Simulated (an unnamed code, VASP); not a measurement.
**One calculation of Sr2Ni2O3, two programs**

INCAR

```
PREC = Accurate ; ENCUT = 520
EDIFF = 1E-6 ; ISMEAR = -1
SIGMA = 0.1 ; LREAL = F
LASPH = T ; NELM = 150
ALGO = Normal ; ISIF = 2
LWAVE = F ; LCHARG = F
LMAXMIX = 4 ; LDAU = T
LDAUTYPE = 1 ; LDAUL = -1 2 -1
LDAUU = 0 5.07 0 ; LDAUJ = 0 0.74 0
LDAUPRINT = 1 ; GGA = PE
NBANDS = 38
```

The input KPOINTS:

```
Automatic mesh
0
Gamma
  5 3 5
```

POSCAR

```
Sr2Ni2O3
1.0
    3.5668310000      0.0082960000      0.0077230000
    1.7644620000     -8.1879240000     -0.0182670000
   -0.0084430000     -0.0105890000     -3.9287700000
Sr Ni O
2 2 3
Direct
    0.3176740000      0.3441680000      0.7496370000
    0.6446980000      0.6578800000      0.2641800000
    0.0914410000      0.8778170000      0.7329440000
    0.8990980000      0.0974340000      0.2032570000
    0.9638550000      0.1021200000      0.7520440000
    0.0917480000      0.8945990000      0.2127020000
    0.7978310000      0.3435330000      0.2766170000
```

Input for the unnamed code:

```yaml
crystal:
  lattice:
    - [3.566831, 0.008296, 0.007723]
    - [1.764462, -8.187924, -0.018267]
    - [-0.008443, -0.010589, -3.92877]
  atoms:
    - { symbol: Sr, position: [0.317674, 0.344168, 0.749637] }
    - { symbol: Sr, position: [0.644698, 0.65788, 0.26418] }
    - { symbol: Ni, position: [0.091441, 0.877817, 0.732944] }
    - { symbol: Ni, position: [0.899098, 0.097434, 0.203257] }
    - { symbol: O, position: [0.963855, 0.10212, 0.752044] }
    - { symbol: O, position: [0.091748, 0.894599, 0.212702] }
    - { symbol: O, position: [0.797831, 0.343533, 0.276617] }
kpoints:
  mp_grid: { grid: [5, 3, 5], shift: [0.0, 0.0, 0.0] }
magnetization:
  spin_polarized: false
scf:
  occupations: { method: fermi_dirac }
  lower_state_search: "off"
  max_iter: 200
hamiltonian:
  pseudopotentials: { kind: paw }
  xc: pbe
  hubbard:
    projectors: all-electron-ortho-atomic
    sites: [{ species: Ni, l: d, u: 5.07, j: 0.74 }]
basis:
  ecutwfc: 420
  fft_grid_basis: typed
output:
  forces: true
  stress: true
  eigenvalues: true
  populations: true
  elf: true
  write_potential: true
  volumetric_format: npy
  dos:
    e_range: [-12, 8]
    de: 0.05
    projected: { site_lists: { Ni: [Ni], O: [O], Sr: [Sr] } }
checkpoint:
  read: saved_state
```

Alike in both runs: task single point; functional PBE; k mesh 5 × 3 × 5; no spin polarisation; Hubbard terms Ni d U = 5.07 eV, J = 0.74 eV.

```csv
,VASP,unnamed code
version,VASP 6.6.1,unnamed code
potentials or method,"VASP PAW PBE potentials, release 64 (Sr_sv, Ni, O)",PAW plane waves
plane-wave cutoff (eV),520,420
occupations,"fermi-dirac, width 0.1 eV",fermi-dirac
valence electrons in the cell,58,74
```

```tsv
	VASP	unnamed code	unnamed code less VASP
pressure (GPa)	0.5	2.3	+1.84
traceless stress, the component that is largest in VASP (GPa)	-3.46	-2.66	+0.800
rms of the force components (eV/Å)	1.400	1.653	+0.2530
```

The programs project onto different local orbitals, so the same U acts differently, and such runs can settle in different states. Atom by atom the forces differ by 0.310 eV/Å (rms over components). VASP's potentials hold 58 valence electrons a cell and the unnamed code's 74, so a difference there can come from the potentials and not from the codes. The unnamed code's warnings: filled band counts differ across k points.

The k mesh is coarse, so the values compare programs but aren't converged.
